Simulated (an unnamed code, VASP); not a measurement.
**Sc in VASP and in the unnamed code**

Contents of INCAR:

```
  PREC = Accurate
  ENCUT = 520
  EDIFF = 1E-7
  ISMEAR = 0
  SIGMA = 0.15
  LREAL = False
  LASPH = True
  NELM = 80
  ALGO = Normal
  ISIF = 2
  LWAVE = False
  LCHARG = False
  GGA = PS
  NBANDS = 12
```

File KPOINTS:

```
regular mesh
0
Gamma
  18 18 18
```

The input POSCAR:

```
Sc
1.0
    0.0000000000      2.2705000000      2.2364425000
    2.2705000000      0.0000000000      2.2364425000
    2.2705000000      2.2705000000      0.0000000000
Sc
1
Direct
    0.0000000000      0.0000000000      0.0000000000
```

Input for the unnamed code:

```yaml
crystal:
  lattice:
    - [0.0, 2.2705, 2.2364425]
    - [2.2705, 0.0, 2.2364425]
    - [2.2705, 2.2705, 0.0]
  atoms:
    - { symbol: Sc, position: [0.0, 0.0, 0.0] }
basis:
  ecutwfc: 420
kpoints:
  mp_grid: { grid: [18, 18, 18] }
hamiltonian:
  xc: pbesol
scf:
  occupations: { method: gaussian, width: 0.15 }
output:
  forces: true
  stress: true
  eigenvalues: true
  write_density: true
  write_potential: true
  elf: true
  volumetric_format: npy
```

Change from the starting cell: strain +0.000 along x and y, -0.015 along z, atoms carried along.

Alike in both runs: task single point; functional PBEsol; k mesh 18 × 18 × 18; occupations gaussian, width 0.15 eV; no spin polarisation.

|  | VASP | unnamed code |
| --- | --- | --- |
| version | VASP 6.6.1 | unnamed code |
| potentials or method | VASP PAW PBE potentials, release 64 (Sc_sv) | scalar-relativistic, plane waves, PAW |
| plane-wave cutoff (eV) | 520 | 420 |
| valence electrons in the cell | 11 | 11 |

VASP gave:

| Quantity | Value |
| --- | --- |
| gap on the k mesh at the Fermi level (eV) | none |
| pressure (GPa) | 1.3 |
| traceless stress, the component that is largest in VASP (GPa) | 0.30 |

**Question.** What did the unnamed code give for the same quantities?

**Answer.** gap on the k mesh at the Fermi level (eV): none; pressure (GPa): 1.3; traceless stress, the component that is largest in VASP (GPa): 0.29.

VASP's potentials were made for PBE, not for PBEsol. A gap of «none» marks a metal or a gap that the smearing closes. With one functional, cell and mesh, what is left measures potentials, basis and numerics.

Time and hardware:

|  | VASP | unnamed code |
| --- | --- | --- |
| wall time | not given | 5.8 s |
| run on | 1 core | 1 thread |
| processor | Intel Xeon 6975P-C (Granite Rapids) | Arm Neoverse V2 |
| launch command | `mpirun -np 1 vasp_std > vasp.out` | `dft run input.yaml --threads 1 --pin off --max-ram 2560MiB --backend cpu --events-out ev --progress --plain --runs-dir out` |

Each time is that of a single run on a host shared with other jobs, which can slow it. A time includes anything else that the run computed. The unnamed code was a development build.
